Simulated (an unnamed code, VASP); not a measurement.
**Two plane-wave programs on Be2Pd**

Contents of INCAR:

```
PREC = Accurate ; ENCUT = 600
EDIFF = 1E-6 ; ISMEAR = 0
SIGMA = 0.1 ; LREAL = F
LASPH = T ; NELM = 100
ALGO = Normal ; ISIF = 3
LWAVE = F ; LCHARG = F
GGA = PE ; IBRION = 2
NSW = 90 ; EDIFFG = -0.04
```

File KPOINTS:

```
regular mesh
0
Gamma
  6 6 6
```

Contents of POSCAR:

```
Be2Pd
1.0
    3.0896998625      0.0000000000      0.0000000000
   -1.5448499312      2.6757585710      0.0000000000
    0.0000000000      0.0000000000      3.3360546688
Be Pd
2 1
Direct
    0.3333333333      0.6666666667      0.5000000000
    0.6666666667      0.3333333333      0.5000000000
    0.0000000000      0.0000000000      0.0000000000
```

Input for the unnamed code:

```yaml
crystal:
  lattice:
    - [3.0896998625, 0.0, 0.0]
    - [-1.5448499312, 2.675758571, 0.0]
    - [0.0, 0.0, 3.3360546688]
  atoms:
    - { symbol: Be, position: [0.3333333333, 0.6666666667, 0.5] }
    - { symbol: Be, position: [0.6666666667, 0.3333333333, 0.5] }
    - { symbol: Pd, position: [0.0, 0.0, 0.0] }
basis:
  ecutwfc: 420
kpoints:
  mp_grid: { grid: [6, 6, 6] }
hamiltonian:
  xc: pbe
scf:
  occupations: { method: gaussian, width: 0.1 }
  lower_state_search: "off"
output:
  forces: true
  stress: true
  eigenvalues: true
relax:
  adjacent_minimum: "off"
  f_tol: 0.04
  max_steps: 70
  cell: { stress_tol: 0.4 }
```

Alike in both runs: task relaxation of cell and atoms; functional PBE; k mesh 6 × 6 × 6; occupations gaussian, width 0.1 eV; no spin polarisation.

|  | VASP | unnamed code |
| --- | --- | --- |
| version | VASP 6.6.1 | unnamed code |
| potentials or method | VASP PAW PBE potentials, release 64 (Be, Pd) | scalar-relativistic, plane waves, PAW |
| plane-wave cutoff (eV) | 600 | 420 |
| valence electrons in the cell | 14 | 22 |

```tsv
	VASP	unnamed code	unnamed code less VASP
gap on the k mesh at the Fermi level, each at its own relaxed structure (eV)	none	none	-
relaxed volume (Å³/atom)	10.46	10.46	-0.003
relaxed length of the cell vector where the two differ most in proportion (Å)	2.617	2.616	-0.0018
```

A gap of «none» marks a metal or a gap that the smearing closes. VASP's potentials hold 14 valence electrons a cell and the unnamed code's 22, so a difference there can come from the potentials and not from the codes.

The k mesh is coarse, so the values compare programs but aren't converged.

Cost of the runs:

|  | unnamed code | VASP |
| --- | --- | --- |
| wall time | 7.3 s | not given |
| run on | 1 thread | 1 core |
| processor | Intel Xeon 6975P-C (Granite Rapids) | AMD EPYC 7R43 (Zen 3) |
| launch command | `dft run input.yaml --threads 1 --pin off --max-ram 2560MiB --backend cpu --events-out ev --progress --plain --runs-dir out` | `mpirun -np 1 vasp_std > vasp.out` |

Each time is that of a single run on a host shared with other jobs, which can slow it. The unnamed code's time covers its whole relaxation, of 12 steps. The unnamed code was a development build.
